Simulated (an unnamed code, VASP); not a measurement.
**InAs in VASP and in the unnamed code**

```
In As
1.0
    -0.09617    3.05005    3.05005
     3.05005   -0.09617    3.05005
     3.05005    3.05005   -0.09617
In As
1 1
Direct
  0.99748 0.99748 0.99748
  0.25252 0.25252 0.25252
```

Change from the starting cell: epitaxial_111 strain +3.0%.

Alike in both runs: task single point; functional r2SCAN; k mesh 8 × 8 × 8; occupations fermi-dirac, width 0.02 eV; non-collinear spin, spin-orbit coupling.

```csv
,VASP,unnamed code
version,VASP 6.6.1,unnamed code
potentials or method,"VASP PAW PBE potentials, release 64 (In_d, As)","plane waves, PAW"
plane-wave cutoff (eV),520,500
valence electrons in the cell,18,28
```

|  | VASP | unnamed code | unnamed code less VASP |
| --- | --- | --- | --- |
| pressure (GPa) | -2.2 | -2.2 | 0.00 |
| traceless stress, the component that is largest in VASP (GPa) | 1.08 | 1.07 | -0.005 |
| rms of the force components (eV/Å) | 0.006 | 0.006 | -0.0003 |

VASP's potentials were made for PBE, not for r2SCAN. Atom by atom the forces differ by 0.000 eV/Å (rms over components). With one functional, cell and mesh, what is left measures potentials, basis and numerics. VASP's potentials hold 18 valence electrons a cell and the unnamed code's 28, so a difference there can come from the potentials and not from the codes.

Run times:

|  | VASP | unnamed code |
| --- | --- | --- |
| wall time | not given | 7.9 s |
| run on | 1 core | 2 threads |
| processor | Intel Xeon 8259CL | AMD EPYC 7R13 (Zen 3) |
| GPUs | none | 1 NVIDIA H100 GPU |
| launch command | `mpirun -np 1 vasp_ncl > vasp.out` | not recorded |

Each run was timed once on a shared host, so it is rough. A run may also have computed things that aren't shown. The unnamed code was a development build. These times show the scale of the cost.
